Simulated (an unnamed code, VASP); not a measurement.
**Cd: VASP beside the unnamed code**

The input INCAR:

```
SYSTEM = Cd
PREC     = Accurate       ! precision mode
ENCUT    = 600            ! plane-wave cutoff, eV
EDIFF    = 1E-6           ! SCF threshold, eV
ISMEAR   = -1             ! smearing method
SIGMA    = 0.1            ! smearing width, eV
LREAL    = .FALSE.        ! projectors in reciprocal space
LASPH    = .TRUE.         ! aspherical terms in the spheres
NELM     = 100            ! most SCF steps
ALGO     = Normal         ! electronic algorithm
ISIF     = 3              ! what is computed and relaxed
LWAVE    = .FALSE.        ! write WAVECAR
LCHARG   = .FALSE.        ! write CHGCAR
GGA      = PE             ! functional
IBRION   = 2              ! ionic algorithm
NSW      = 80             ! ionic steps
EDIFFG   = -0.01          ! ionic threshold
```

KPOINTS

```
regular mesh
0
G
  7 7 10
  0 0 0
```

File POSCAR:

```
Cd
1.0
    4.9594071630      0.0000000000      0.0000000000
   -2.4797035815      4.2949725909      0.0000000000
    0.0000000000      0.0000000000      3.0401165909
Cd
3
Direct
    0.0000000000      0.0000000000      0.0000000000
    0.3333333333      0.6666666667      0.5000000000
    0.6666666667      0.3333333333      0.5000000000
```

Input for the unnamed code:

```yaml
crystal:
  lattice:
    - [4.959407163, 0.0, 0.0]
    - [-2.4797035815, 4.2949725909, 0.0]
    - [0.0, 0.0, 3.0401165909]
  atoms:
    - { symbol: Cd, position: [0.0, 0.0, 0.0] }
    - { symbol: Cd, position: [0.3333333333, 0.6666666667, 0.5] }
    - { symbol: Cd, position: [0.6666666667, 0.3333333333, 0.5] }
hamiltonian:
  xc: pbe
  pseudopotentials:
    kind: paw
    paw:
      Cd: "pseudopotentials/Cd.paw"
basis:
  ecutwfc: 420
  fft_grid_basis: typed
kpoints:
  mp_grid: { grid: [7, 7, 10], shift: [0, 0, 0] }
magnetization:
  spin_polarized: false
scf:
  occupations: { method: fermi_dirac, width: 0.1 }
relax:
  max_steps: 60
  f_tol: 0.01
  cell: {}
```

Alike in both runs: task relaxation of cell and atoms; functional PBE; k mesh 7 × 7 × 10; occupations fermi-dirac, width 0.1 eV; no spin polarisation.

```csv
,VASP,unnamed code
version,VASP 6.6.1,unnamed code
potentials or method,"VASP PAW PBE potentials, release 64 (Cd)","plane waves (420 eV) with PAW, scalar-relativistic"
plane-wave cutoff (eV),600,420
valence electrons in the cell,36,60
```

|  | VASP | unnamed code | unnamed code less VASP |
| --- | --- | --- | --- |
| relaxed volume (Å³/atom) | 23.72 | 23.66 | -0.059 |
| relaxed length of the cell vector where the two differ most in proportion (Å) | 3.101 | 3.095 | -0.0058 |

VASP's potentials hold 36 valence electrons a cell and the unnamed code's 60, so a difference there can come from the potentials and not from the codes.
